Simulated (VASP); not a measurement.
## CdF2: single point with r2SCAN

Crystal: CdF2.

```xyz
3
Lattice="0.0000 2.6942 2.6672 2.6942 0.0000 2.6672 2.6942 2.6942 0.0000" Properties=species:S:1:pos:R:3 pbc="T T T"
Cd    0.0000    0.0000    0.0000
F     1.3471    1.3471    1.3336
F     4.0413    4.0413    4.0009
```

This cell differs from its parent crystal: uniaxial z strain -1.0%.

```yaml
Program: VASP 6.6.1
Task: single point
Functional: r2SCAN
Potentials_or_basis: VASP PAW PBE potentials, release 64 (Cd, F)
Cutoff: 520 eV
k_mesh: 8 × 8 × 8
Occupations: gaussian, width 0.01 eV
Spin: no spin polarisation
```

| Quantity | Value |
| --- | --- |
| Pressure | 2.2 GPa |
| Band gap on the k mesh | 3.78 eV (least direct gap 4.26 eV) |

Stress tensor (GPa, compression positive):
```
1.83 0.00 0.00
0.00 1.83 0.00
0.00 0.00 3.00
```

Levels at points of the mesh, in eV from the valence-band top:
```csv
k point,band 11,band 12,band 13,band 14,band 15,band 16
"(0.00, 0.00, 0.00)",-0.52,-0.48,-0.48,3.78,13.64,13.66
"(0.50, 0.00, 0.00)",-1.88,-0.40,-0.40,8.06,9.72,15.64
"(0.50, 0.50, 0.00)",-0.50,-0.11,-0.11,8.94,10.58,12.21
"(0.50, 0.00, 0.50)",-0.56,-0.11,-0.08,8.96,10.61,12.20
```

It took 72 s on 1 thread of AMD EPYC 9R45 96-Core Processor (Zen 5), with other jobs on the host, peak memory 0.16 GiB.

Caveat: the cell differs from its parent crystal (uniaxial z strain -1.0%); the PAW data sets were made with another functional, which shifts forces and pressure a little. A k mesh can miss the band edges.
